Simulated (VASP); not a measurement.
# PtSe2 in VASP: single point with PBE

Aim: the single point of PtSe2 with PBE.

All numbers are computed with VASP 6.6.1; they aren't measurements. Logs are shortened: lines on timing, memory, paths and dates and some standing lists are left out, and cuts for length are marked.

## (1) The cell of the first run

The cell holds a slab with vacuum, 3 atoms: a = 3.724 Å, b = 3.724 Å, c = 17.531 Å, α = 90.00°, β = 90.00°, γ = 120.00°.

## (2) Single point, PBE

File INCAR:

```
PREC = Accurate
ENCUT = 400
EDIFF = 1E-6
ISMEAR = -1
SIGMA = 0.02
LREAL = False
LASPH = True
NELM = 120
ALGO = Normal
ISIF = 2
LWAVE = False
LCHARG = True
GGA = PE
LELF = True
LVHAR = True
NBANDS = 18
GGA_COMPAT = False
NELMDL = -8
```

File KPOINTS:

```
Automatic mesh
0
Gamma
  10 10 1
```

File POSCAR:

```
PtSe2
1.0
    3.7240000000      0.0000000000      0.0000000000
   -1.8620000000      3.2250786037      0.0000000000
    0.0000000000      0.0000000000     17.5310000000
Pt Se
1 2
Direct
    0.0113330000      0.0226290000      0.5019060000
    0.6503450000      0.3313450000      0.4249260000
    0.3323820000      0.6551270000      0.5711210000
```

Potentials or basis: VASP PAW PBE potentials, release 64 (Pt, Se).

On the command line:

```console
$ cat potpaw_PBE.64/Pt/POTCAR potpaw_PBE.64/Se/POTCAR > POTCAR
$ mpirun -np 1 vasp_std > vasp.out
```

OUTCAR:

```text
PREC = Accurate
   ENCUT = 400
   EDIFF = 1E-6
   ISMEAR = -1
   LREAL = False
   LASPH = True
   NELM = 120
   ISIF = 2
   GGA = PE
   NELMDL = -8

 ion  position               nearest neighbor table
   1  0.011  0.023  0.502-   3 2.37   2 2.46   3 2.51   3 2.53   2 2.55   2 2.61
   2  0.650  0.331  0.425-   1 2.46   1 2.55   1 2.61
   3  0.332  0.655  0.571-   1 2.37   1 2.51   1 2.53

  LATTYP: Found a hexagonal cell.
 ALAT       =     3.7240000000
 C/A-ratio  =     4.7075725027

  Lattice vectors:

 A1 = (   3.7240000000,   0.0000000000,   0.0000000000)
 A2 = (  -1.8620000000,   3.2250786037,   0.0000000000)
 A3 = (   0.0000000000,   0.0000000000,  17.5310000000)

Analysis of symmetry for initial positions (statically):
=====================================================================
 Subroutine PRICEL returns:
 Original cell was already a primitive cell.

 Routine SETGRP: Setting up the symmetry group for a
 hexagonal supercell.

 Subroutine GETGRP returns: Found  1 space group operations
 (whereof  1 operations were pure point group operations)
 out of a pool of 24 trial point group operations.

The static configuration has the point symmetry C_1 .

Analysis of symmetry for dynamics (positions and initial velocities):
=====================================================================
 Subroutine PRICEL returns:
 Original cell was already a primitive cell.

 Routine SETGRP: Setting up the symmetry group for a
 hexagonal supercell.

 Subroutine GETGRP returns: Found  1 space group operations
 (whereof  1 operations were pure point group operations)
 out of a pool of 24 trial point group operations.

The dynamic configuration has the point symmetry C_1 .

 Subroutine INISYM returns: Found  1 space group operations
 (whereof  1 operations are pure point group operations),
 and found     1 'primitive' translations

----------------------------------------------------------------------------------------

                                     Primitive cell

  volume of cell :     210.5507

  direct lattice vectors                    reciprocal lattice vectors
     3.724000000  0.000000000  0.000000000     0.268528464  0.155034981  0.000000000
    -1.862000000  3.225078604  0.000000000     0.000000000  0.310069962  0.000000000
     0.000000000  0.000000000 17.531000000     0.000000000  0.000000000  0.057041812

  length of vectors
     3.724000000  3.724000000 17.531000000     0.310069962  0.310069962  0.057041812

  position of ions in fractional coordinates (direct lattice)
[... 81 lines left out ...]
   EDIFF  = 0.1E-05   stopping-criterion for ELM
   LREAL  =      F    real-space projection
   EDIFFG = 0.1E-04   stopping-criterion for IOM
   NSW    =      0    number of steps for IOM
   IBRION =     -1    ionic relax: 0-MD 1-quasi-New 2-CG
   NFREE  =      0    steps in history (QN), initial steepest desc. (CG)
   ISIF   =      2    stress and relaxation
   ISYM   =      2    0-nonsym 1-usesym 2-fastsym
   POTIM  = 0.5000    time-step for ionic-motion
   TEBEG  =    0.0;   TEEND  =   0.0 temperature during run
   PSTRESS=    0.0 pullay stress
   NELECT =      22.0000    total number of electrons
   NUPDOWN=      -1.0000    fix difference up-down
   EMIN   =  10.00;   EMAX   =-10.00  energy-range for DOS
   EFERMI =   0.00;   METHOD = LEGACY
   ISMEAR =    -1;   SIGMA  =   0.02  broadening in eV -4-tet -1-fermi 0-gaus
   EFERMI_NEDOS =   21; number of points for ismear=-14 and -15
   IALGO  =     38    algorithm
   IMIX   =      4    mixing-type and parameters
     AMIX     =   0.40;   BMIX     =  1.00
     AMIX_MAG =   1.60;   BMIX_MAG =  1.00
  volume/ion in A,a.u.               =      70.18       473.62
  Fermi-wavevector in a.u.,A,eV,Ry     =   0.771075  1.457121  8.089442  0.594557
  Thomas-Fermi vector in A             =   1.872416
   LORBIT       =      0    0 simple, 1 ext, 2 COOP (PROOUT), +10 PAW based schemes
   GGA     = PE    functional components
   LHFCALC =     F    Hartree Fock is set to
   AEXX    =    0.0000 exact exchange contribution
   IVDW    =     0    specifies the selected vdW correction
   LEPSILON=     F    determine dielectric tensor
   LRPA    =     F    only Hartree local field effects (RPA)
 non-spin polarized calculation
  energy-cutoff  :      400.00
  volume of cell :      210.55
 maximum number of plane-waves:      3866
   NGX = 13   NGY = 13   NGZ = 57

 number of electron      22.0000003 magnetization

 Free energy of the ion-electron system (eV)
  ---------------------------------------------------
  ext. energy  EPLUGINS =         0.00000000
  ---------------------------------------------------
  free energy    TOTEN  =       -14.13462705 eV

  energy without entropy =      -14.13462705  energy(sigma->0) =      -14.13462705

 E-fermi :  -1.8844     XC(G=0):  -3.8013

 val. band max:       -2.3721501279   @ k =   0.1000   0.0000   0.0000
 cond. band min:      -1.1091010130   @ k =  -0.2000   0.2000   0.0000
 fundamental gap:      1.2630491149
 Fermi energy:        -1.8844413352

 k-point     1 :       0.0000    0.0000    0.0000
  band No.  band energies     occupation
      1     -16.6525      2.00000
      2     -14.7011      2.00000
      3      -7.8371      2.00000
      4      -7.7318      2.00000
      5      -7.6108      2.00000
      6      -5.4927      2.00000
[... 481 lines left out ...]
      5      -7.0888      2.00000
      6      -6.3947      2.00000
[... 10 lines left out ...]
     17       4.7324      0.00000
     18       5.2656      0.00000

 [... further k-points ...]

------------------------ aborting loop because EDIFF is reached ----------------------------------------

  FORCE on cell =-STRESS in cart. coord.  units (eV):
  Direction    XX          YY          ZZ          XY          YZ          ZX
  --------------------------------------------------------------------------------------
  -------------------------------------------------------------------------------------
  Total        1.3437563      2.3593068      1.4552198      0.4877716      0.7168955     -0.8982634
  in kB       10.2252620     17.9530536     11.0734386      3.7116789      5.4551883     -6.8353008
  external PRESSURE =      13.0839181 kB  Pullay stress =       0.0000000 kB

 VOLUME and BASIS-vectors are now :
 -----------------------------------------------------------------------------
  energy-cutoff  :      400.00
  volume of cell :      210.55
      direct lattice vectors                 reciprocal lattice vectors
     3.724000000  0.000000000  0.000000000     0.268528464  0.155034981  0.000000000
    -1.862000000  3.225078604  0.000000000     0.000000000  0.310069962  0.000000000
     0.000000000  0.000000000 17.531000000     0.000000000  0.000000000  0.057041812

 POSITION                                       TOTAL-FORCE (eV/Angst)
 -----------------------------------------------------------------------------------
      0.00007      0.07298      8.79891        -0.322311     -1.702571     -1.227192
      1.80492      1.06861      7.44938         0.503224      0.526470      0.003090
      0.01794      2.11284     10.01232        -0.180913      1.176101      1.224102
 -----------------------------------------------------------------------------------
    total drift:                               -0.000029      0.000028      0.000020

  FREE ENERGIE OF THE ION-ELECTRON SYSTEM (eV)
  ---------------------------------------------------
  free  energy   TOTEN  =       -14.1346270479 eV

  energy  without entropy=      -14.1346270479  energy(sigma->0) =      -14.13462705
```

OSZICAR:

```text
N       E                     dE             d eps       ncg     rms          rms(c)
DAV:   1     0.139900171919E+03    0.13990E+03   -0.69058E+03  1872   0.751E+02
DAV:   2    -0.218917628663E+01   -0.14209E+03   -0.13493E+03  2542   0.159E+02
DAV:   3    -0.147881207698E+02   -0.12599E+02   -0.12509E+02  2292   0.563E+01
[... 16 lines left out ...]
DAV:  20    -0.141346140479E+02   -0.62987E-05   -0.60374E-07  1900   0.252E-03    0.718E-04
DAV:  21    -0.141346198886E+02   -0.58407E-05   -0.21245E-07  1946   0.157E-03    0.622E-04
DAV:  22    -0.141346235630E+02   -0.36744E-05   -0.42416E-08  1974   0.776E-04    0.325E-04
DAV:  23    -0.141346263509E+02   -0.27879E-05   -0.44093E-08  1678   0.590E-04    0.198E-04
DAV:  24    -0.141346270479E+02   -0.69700E-06   -0.11215E-08  1792   0.344E-04
   1 F= -.14134627E+02 E0= -.14134627E+02  d E =-.123537E-11
```

Run time: 4.1 min. Hardware: 1 thread of Intel Xeon 8481C, shared host; peak memory 0.32 GiB.

Results:

* Free energy: -14.1346 eV
* Largest force: 2.123 eV/Å
* Band gap on the k mesh: 1.26 eV (least direct gap 1.36 eV)

Forces in eV/Å, atoms in the order of the input:
```
Pt  -0.322 -1.703 -1.227
Se   0.503  0.526  0.003
Se  -0.181  1.176  1.224
```

Caveat: there is no dipole correction, which matters where the two faces differ; spin-orbit coupling is left out, which moves the levels of the heavy elements.
